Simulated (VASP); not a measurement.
# KTaO3 (R-3m) in VASP: single point with LDA

Aim: the single point of KTaO3 with LDA.

All numbers are computed with VASP 6.6.1; they aren't measurements. Logs are shortened: lines on timing, memory, paths and dates and some standing lists are left out, and cuts for length are marked.

## (1) The cell of the first run

Symmetry: R-3m, No. 166, trigonal system. Conventional cell: a = 5.725 Å, b = 5.725 Å, c = 6.701 Å, α = 90.00°, β = 90.00°, γ = 120.00°. K (site symmetry -3m) has 12 O at 2.78 to 2.86 Å and 8 Ta at 3.35 to 3.49 Å within 3.7 Å. Within 2.6 Å of Ta (site symmetry -3m) lie 6 O at 1.99 Å. Within 2.6 Å of O (site symmetry 2/m) lie 2 Ta at 1.99 Å.

## (2) Single point, LDA (equal xy, yz and zx shear strains of -3 %)

INCAR

```
ALGO     = Normal         # electronic algorithm
EDIFF    = 1E-6           # SCF threshold, eV
ENCUT    = 600            # plane-wave cutoff, eV
GGA      = CA             # functional
GGA_COMPAT= False        
ISIF     = 2              # what is computed and relaxed
ISMEAR   = -1             # smearing method
LASPH    = True           # aspherical terms in the spheres
LCHARG   = True           # write CHGCAR
LELF     = True           # ELF
LREAL    = False          # projectors in reciprocal space
LVHAR    = True         
LWAVE    = False          # write WAVECAR
NBANDS   = 27             # bands
NELM     = 120            # most SCF steps
PREC     = Accurate       # precision mode
SIGMA    = 0.01           # smearing width, eV
```

KPOINTS

```
k-points
0
Gamma
  5 5 5
```

POSCAR

```
KTaO3
1.0
    3.9883000000     -0.0598245000     -0.0598245000
   -0.0598245000      3.9883000000     -0.0598245000
   -0.0598245000     -0.0598245000      3.9883000000
K Ta O
1 1 3
Direct
    0.5000000000      0.5000000000      0.5000000000
    0.0000000000      0.0000000000      0.0000000000
    0.5000000000      0.0000000000      0.0000000000
    0.0000000000      0.5000000000      0.0000000000
    0.0000000000      0.0000000000      0.5000000000
```

Potentials or basis: VASP PAW LDA potentials, release 64 (K_sv, Ta_pv, O).

Launch:

```
cat potpaw_LDA.64/K_sv/POTCAR potpaw_LDA.64/Ta_pv/POTCAR potpaw_LDA.64/O/POTCAR > POTCAR
mpirun -np 1 vasp_std > vasp.out
```

OUTCAR:

```text
EDIFF = 1E-6
   ENCUT = 600
   GGA = CA
   ISIF = 2
   ISMEAR = -1
   LASPH = True
   LREAL = False
   NELM = 120
   PREC = Accurate

 ion  position               nearest neighbor table
   1  0.500  0.500  0.500-   3 2.78   4 2.78   5 2.78   3 2.78   4 2.78   5 2.78   5 2.86   3 2.86
                             4 2.86   5 2.86   4 2.86   3 2.86   2 3.35   2 3.35   2 3.49   2 3.49
   2  0.000  0.000  0.000-   3 1.99   4 1.99   5 1.99   5 1.99   4 1.99   3 1.99   1 3.35   1 3.35
                             1 3.49   1 3.49   1 3.49   1 3.49   1 3.49   1 3.49
   3  0.500  0.000  0.000-   2 1.99   2 1.99   1 2.78   1 2.78   1 2.86   1 2.86
   4  0.000  0.500  0.000-   2 1.99   2 1.99   1 2.78   1 2.78   1 2.86   1 2.86
   5  0.000  0.000  0.500-   2 1.99   2 1.99   1 2.78   1 2.78   1 2.86   1 2.86

  LATTYP: Found a trigonal (rhomboedric) cell.
 ALAT       =     3.9891972666
 COS(alpha) =    -0.0297616073

  Lattice vectors:

 A1 = (   3.9883000000,  -0.0598245000,  -0.0598245000)
 A2 = (  -0.0598245000,   3.9883000000,  -0.0598245000)
 A3 = (  -0.0598245000,  -0.0598245000,   3.9883000000)

Analysis of symmetry for initial positions (statically):
=====================================================================
 Subroutine PRICEL returns:
 Original cell was already a primitive cell.

 Routine SETGRP: Setting up the symmetry group for a
 trigonal (rhombohedral) supercell.

 Subroutine GETGRP returns: Found 12 space group operations
 (whereof 12 operations were pure point group operations)
 out of a pool of 12 trial point group operations.

The static configuration has the point symmetry D_3d.

Analysis of symmetry for dynamics (positions and initial velocities):
=====================================================================
 Subroutine PRICEL returns:
 Original cell was already a primitive cell.

 Routine SETGRP: Setting up the symmetry group for a
 trigonal (rhombohedral) supercell.

 Subroutine GETGRP returns: Found 12 space group operations
 (whereof 12 operations were pure point group operations)
 out of a pool of 12 trial point group operations.

The dynamic configuration has the point symmetry D_3d.

 Subroutine INISYM returns: Found 12 space group operations
 (whereof 12 operations are pure point group operations),
 and found     1 'primitive' translations

----------------------------------------------------------------------------------------

[... 92 lines left out ...]
   EDIFF  = 0.1E-05   stopping-criterion for ELM
   LREAL  =      F    real-space projection
   EDIFFG = 0.1E-04   stopping-criterion for IOM
   NSW    =      0    number of steps for IOM
   IBRION =     -1    ionic relax: 0-MD 1-quasi-New 2-CG
   NFREE  =      0    steps in history (QN), initial steepest desc. (CG)
   ISIF   =      2    stress and relaxation
   ISYM   =      2    0-nonsym 1-usesym 2-fastsym
   POTIM  = 0.5000    time-step for ionic-motion
   TEBEG  =    0.0;   TEEND  =   0.0 temperature during run
   PSTRESS=    0.0 pullay stress
   NELECT =      38.0000    total number of electrons
   NUPDOWN=      -1.0000    fix difference up-down
   EMIN   =  10.00;   EMAX   =-10.00  energy-range for DOS
   EFERMI =   0.00;   METHOD = LEGACY
   ISMEAR =    -1;   SIGMA  =   0.01  broadening in eV -4-tet -1-fermi 0-gaus
   EFERMI_NEDOS =   21; number of points for ismear=-14 and -15
   IALGO  =     38    algorithm
   IMIX   =      4    mixing-type and parameters
     AMIX     =   0.40;   BMIX     =  1.00
     AMIX_MAG =   1.60;   BMIX_MAG =  1.00
  volume/ion in A,a.u.               =      12.68        85.56
  Fermi-wavevector in a.u.,A,eV,Ry     =   1.380322  2.608430 25.923012  1.905288
  Thomas-Fermi vector in A             =   2.505209
   LORBIT       =      0    0 simple, 1 ext, 2 COOP (PROOUT), +10 PAW based schemes
   GGA     = CA    functional components
   LHFCALC =     F    Hartree Fock is set to
   AEXX    =    0.0000 exact exchange contribution
   IVDW    =     0    specifies the selected vdW correction
   LEPSILON=     F    determine dielectric tensor
   LRPA    =     F    only Hartree local field effects (RPA)
 non-spin polarized calculation
  energy-cutoff  :      600.00
  volume of cell :       63.40
 maximum number of plane-waves:      2148
   NGX = 15   NGY = 15   NGZ = 15

 number of electron      37.9999986 magnetization

 Free energy of the ion-electron system (eV)
  ---------------------------------------------------
  ext. energy  EPLUGINS =         0.00000000
  ---------------------------------------------------
  free energy    TOTEN  =       -44.99212583 eV

  energy without entropy =      -44.99212583  energy(sigma->0) =      -44.99212583

 E-fermi :   1.7843     XC(G=0): -11.4326

 val. band max:        1.4327333409   @ k =  -0.4000   0.4000   0.4000
 cond. band min:       3.4395985177   @ k =   0.0000   0.0000   0.0000
 fundamental gap:      2.0068651768
 Fermi energy:         1.7843070337

 k-point     1 :       0.0000    0.0000    0.0000
  band No.  band energies     occupation
      1     -32.4178      2.00000
      2     -32.3807      2.00000
      3     -32.3807      2.00000
      4     -25.3483      2.00000
      5     -15.7300      2.00000
      6     -14.9834      2.00000
[... 559 lines left out ...]
     26      12.4879      0.00000
     27      13.1423      0.00000

------------------------ aborting loop because EDIFF is reached ----------------------------------------

  FORCE on cell =-STRESS in cart. coord.  units (eV):
  Direction    XX          YY          ZZ          XY          YZ          ZX
  --------------------------------------------------------------------------------------
  -------------------------------------------------------------------------------------
  Total       -1.7773839     -1.7773839     -1.7773839      1.1839539      1.1839539      1.1839539
  in kB      -44.9184293    -44.9184293    -44.9184293     29.9211365     29.9211365     29.9211365
  external PRESSURE =     -44.9184293 kB  Pullay stress =       0.0000000 kB

 VOLUME and BASIS-vectors are now :
 -----------------------------------------------------------------------------
  energy-cutoff  :      600.00
  volume of cell :       63.40
      direct lattice vectors                 reciprocal lattice vectors
     3.988300000 -0.059824500 -0.059824500     0.250847996  0.003820020  0.003820020
    -0.059824500  3.988300000 -0.059824500     0.003820020  0.250847996  0.003820020
    -0.059824500 -0.059824500  3.988300000     0.003820020  0.003820020  0.250847996

 POSITION                                       TOTAL-FORCE (eV/Angst)
 -----------------------------------------------------------------------------------
      1.93433      1.93433      1.93433         0.000000     -0.000000      0.000000
      0.00000      0.00000      0.00000        -0.000000      0.000000     -0.000000
      1.99415     -0.02991     -0.02991        -0.000000      0.000000     -0.000000
     -0.02991      1.99415     -0.02991        -0.000000      0.000000     -0.000000
     -0.02991     -0.02991      1.99415         0.000000     -0.000000     -0.000000
 -----------------------------------------------------------------------------------
    total drift:                                0.000000      0.000000     -0.000000

  FREE ENERGIE OF THE ION-ELECTRON SYSTEM (eV)
  ---------------------------------------------------
  free  energy   TOTEN  =       -44.9921258348 eV

  energy  without entropy=      -44.9921258348  energy(sigma->0) =      -44.99212583
```

OSZICAR:

```text
N       E                     dE             d eps       ncg     rms          rms(c)
DAV:   1     0.355533929717E+03    0.35553E+03   -0.22037E+04  1026   0.156E+03
DAV:   2    -0.307232771747E+02   -0.38626E+03   -0.37142E+03  1185   0.440E+02
DAV:   3    -0.524291515729E+02   -0.21706E+02   -0.21592E+02  1345   0.996E+01
DAV:   4    -0.533232155631E+02   -0.89406E+00   -0.89218E+00  1812   0.134E+01
DAV:   5    -0.533277531720E+02   -0.45376E-02   -0.45370E-02  1305   0.930E-01    0.338E+01
DAV:   6    -0.453847340929E+02    0.79430E+01   -0.33854E+01  1185   0.391E+01    0.131E+01
DAV:   7    -0.451047828835E+02    0.27995E+00   -0.19922E+00  1360   0.891E+00    0.923E+00
DAV:   8    -0.450130114104E+02    0.91771E-01   -0.42753E-01  1247   0.528E+00    0.265E+00
DAV:   9    -0.449938073980E+02    0.19204E-01   -0.37495E-02  1281   0.156E+00    0.318E-01
DAV:  10    -0.449923569245E+02    0.14505E-02   -0.15217E-02  1375   0.783E-01    0.180E-01
DAV:  11    -0.449921380919E+02    0.21883E-03   -0.20895E-03  1304   0.271E-01    0.490E-02
DAV:  12    -0.449921256703E+02    0.12422E-04   -0.80003E-05  1504   0.688E-02    0.152E-02
DAV:  13    -0.449921258348E+02   -0.16450E-06   -0.39039E-06  1304   0.134E-02
   1 F= -.44992126E+02 E0= -.44992126E+02  d E =-.206629E-16
```

Run time: 16 s. Hardware: 1 thread of Intel Xeon 8481C, shared host; peak memory 0.18 GiB.

What came out:

* Free energy: -44.9921 eV
* Pressure: -4.5 GPa
* Band gap on the k mesh: 2.01 eV (least direct gap 2.41 eV)

Levels at points of the mesh, in eV from the valence-band top:
| k point | band 16 | band 17 | band 18 | band 19 | band 20 | band 21 | band 22 | band 23 |
| --- | --- | --- | --- | --- | --- | --- | --- | --- |
| (0.00, 0.00, 0.00) | -0.94 | -0.55 | -0.55 | -0.41 | 2.01 | 2.15 | 2.15 | 6.49 |

Caveat: the cell differs from its parent crystal (equal xy, yz and zx shear strains of -3 %); the cell stands under tension; spin-orbit coupling is left out, which moves the levels of the heavy elements. A k mesh can miss the band edges.
